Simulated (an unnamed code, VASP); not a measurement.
# Si: VASP beside the unnamed code

```
CELL_PARAMETERS angstrom
6.72716 0.00000 0.00000
-3.36358 5.82589 0.00000
0.00000 0.00000 4.07762
ATOMIC_POSITIONS crystal
Si 0.24613 0.98970 0.85276
Si 0.01030 0.25643 0.51942
Si 0.74357 0.75387 0.18609
Si 0.01030 0.75387 0.48058
Si 0.74357 0.98970 0.81391
Si 0.24613 0.25643 0.14724
Si 0.25207 0.74793 0.16667
Si 0.25207 0.50415 0.83333
Si 0.49585 0.74793 0.50000
```

Alike in both runs: task relaxation of cell and atoms; functional PBE; k mesh 3 × 3 × 4; occupations gaussian, width 0.1 eV; no spin polarisation.

|  | VASP | unnamed code |
| --- | --- | --- |
| version | VASP 6.6.1 | unnamed code |
| potentials or method | VASP PAW PBE potentials, release 64 (Si), cutoff 600 eV | scalar-relativistic, plane waves, PAW |
| valence electrons in the cell | 36 | 36 |

|  | VASP | unnamed code | unnamed code less VASP |
| --- | --- | --- | --- |
| gap on the k mesh at the Fermi level, each at its own relaxed structure (eV) | none | none | - |
| relaxed volume (Å³/atom) | 23.04 | 18.95 | -4.085 |
| relaxed cell length with the largest relative difference (Å) | 7.732 | 7.216 | -0.5156 |

A gap of «none» marks a metal or a gap that the smearing closes. One of these differences is far larger than is usual between the two programs; its cause wasn't traced.

The k mesh is coarse, so the values compare programs but aren't converged. Noted on VASP's run: the volume moved by over 15 %.

Run times:

|  | VASP | unnamed code |
| --- | --- | --- |
| wall time | not given | 61 s |
| run on | 1 core | 1 thread |
| processor | Intel Xeon 8259CL | Arm Neoverse V1 |
| launch command | `mpirun -np 1 vasp_std > vasp.out` | `dft run input.yaml --threads 1 --pin off --max-ram 2560MiB --backend cpu --events-out ev --progress --plain --runs-dir out` |

Each run was timed once on a shared host, so it is rough. The unnamed code's time covers its whole relaxation, of 11 steps. The unnamed code was a development build. These times show the scale of the cost.
